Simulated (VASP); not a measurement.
Write the native input for VASP 6.6.1 that does the following.

* Task: electric field gradients
* Functional: LDA
* Potentials or basis: VASP PAW LDA potentials, release 64 (Ta_pv, N)
* Cutoff: 520 eV
* k mesh: 12 × 12 × 10
* Occupations: fermi-dirac, width 0.02 eV
* Spin: no spin polarisation
* Dipole correction: no
* Further INCAR settings: ALGO = Normal; EDIFF = 1e-08; NBANDS = 15

The structure of TaN lies in POSCAR:

```
TaN
1.0
    2.9379988584      0.0000000000      0.0000000000
   -1.4689994292      2.5443816477      0.0000000000
    0.0000000000      0.0000000000      2.9406600000
Ta N
1 1
Direct
    0.3333333333      0.6666666667      0.5000000000
    0.0000000000      0.0000000000      0.0000000000
```

This cell differs from its parent crystal: zz strain of +2 %.

One way to write it, as run:

INCAR

```
SYSTEM = TaN
PREC = Accurate
ENCUT = 520
EDIFF = 1E-8
ISMEAR = -1
SIGMA = 0.02
LREAL = .FALSE.
LASPH = .TRUE.
NELM = 120
ALGO = Normal
ISIF = 2
LWAVE = .FALSE.
LCHARG = .FALSE.
LEFG = .TRUE.
NBANDS = 15
GGA_COMPAT = .FALSE.
```

KPOINTS

```
regular mesh
0
G
  12 12 10
  0 0 0
```

Potentials or basis: VASP PAW LDA potentials, release 64 (Ta_pv, N).

Launch:

```console
$ cat potpaw_LDA.64/Ta_pv/POTCAR potpaw_LDA.64/N/POTCAR > POTCAR
$ mpirun -np 1 vasp_std > vasp.out
```

It gave:

```
Pressure                                : -16.6 GPa
Band gap on the k mesh                  : zero (bands 8 and 9 overlap by 0.40 eV)
Largest electric field gradient by atom : Ta +34.4; N +3.7 V/Å²
```

Caveat: the cell differs from its parent crystal (zz strain of +2 %); the stress differs along the axes, from -26 to -12 GPa; without QUAD_EFG the Cq values of the log hold for a quadrupole moment of 1 mb, not for the nuclei; spin-orbit coupling is left out, which moves the levels of the heavy elements.

It took 27 s on 1 thread of Intel Xeon 8481C (shared host), peak memory 0.16 GiB.
